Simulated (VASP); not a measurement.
B:

```xyz
2
Lattice="1.6246 0.0000 0.0000 0.0000 2.8662 0.0000 0.0000 0.0000 3.9144" Properties=species:S:1:pos:R:3 pbc="T T T"
B     0.0000    1.4331    2.3849
B     0.8123    0.0000    1.5295
```

```yaml
Program: VASP 6.6.1
Task: relaxation of cell and atoms
Functional: RPBE
Potentials_or_basis: VASP PAW PBE potentials, release 64 (B)
Cutoff: 500 eV
k_mesh: 16 × 9 × 7
Occupations: fermi-dirac, width 0.05 eV
Spin: no spin polarisation
```

At the start: pressure 3.4 GPa; volume 9.11 Å³/atom.

**Question.** How do energy, volume and symmetry change on relaxing?

**Answer.** Over 29 steps the energy falls by 7.5 meV/atom and the volume is 10.20 Å³/atom (+11.9 %); space group Pmmn (No. 59, to 0.1 Å) before and after.

The path:
```
step  energy change (eV)  largest force (eV/Å)  pressure (GPa)  volume (Å³)
   1              0.0000                0.1013            3.35        18.23
   2             -0.0026                0.0348           -2.00        18.73
   3             -0.0040                0.0137           -0.07        18.54
   4             -0.0051                0.0177            0.46        18.65
   5             -0.0052                0.0165            0.33        18.63
   6             -0.0062                0.0293            0.28        18.71
   7             -0.0092                0.0175            0.17        18.95
   8             -0.0053                0.3220            0.12        19.42
   9             -0.0097                0.0899            0.14        19.06
  10             -0.0105                0.1007           -0.20        19.15
  11             -0.0106                0.1062           -0.36        19.20
  12             -0.0114                0.0749            0.14        19.23
  13             -0.0119                0.0241            0.94        19.28
  14             -0.0127                0.0022            0.67        19.39
  15             -0.0132                0.0468            0.06        19.67
  16             -0.0132                0.0401            0.15        19.62
  17             -0.0136                0.0211           -0.12        19.74
  18             -0.0140                0.0331           -0.82        20.04
  19             -0.0142                0.0385           -0.63        20.08
  20             -0.0144                0.0500           -0.22        20.15
  21             -0.0145                0.0549           -0.05        20.18
  22             -0.0146                0.0469            0.01        20.20
  23             -0.0148                0.0230            0.17        20.25
  24             -0.0148                0.0175            0.21        20.26
  25             -0.0149                0.0077            0.15        20.29
  26             -0.0149                0.0110            0.03        20.35
  27             -0.0149                0.0084            0.10        20.37
  28             -0.0149                0.0074            0.12        20.37
  29             -0.0150                0.0002            0.04        20.40
```

Final structure:
```
CELL_PARAMETERS angstrom
1.62483 0.00000 0.00000
0.00000 2.89424 0.00000
0.00000 0.00000 4.33732
ATOMIC_POSITIONS crystal
B 0.00000 0.50000 0.60336
B 0.50000 0.00000 0.39664
```

Caveat: the PAW data sets were made with another functional, which shifts forces and pressure a little; this functional lacks dispersion, which binds layers or chains, so the pressure and a relaxed spacing across them are unreliable.

Timing: the RPBE cell relaxation behind this (2 atoms in its input) needed 2.6 min of wall time on one MPI rank of Intel Xeon (Emerald Rapids). Launch command: `mpirun -np 1 vasp_std > vasp.out`. The host was shared with other jobs, which can slow a run.
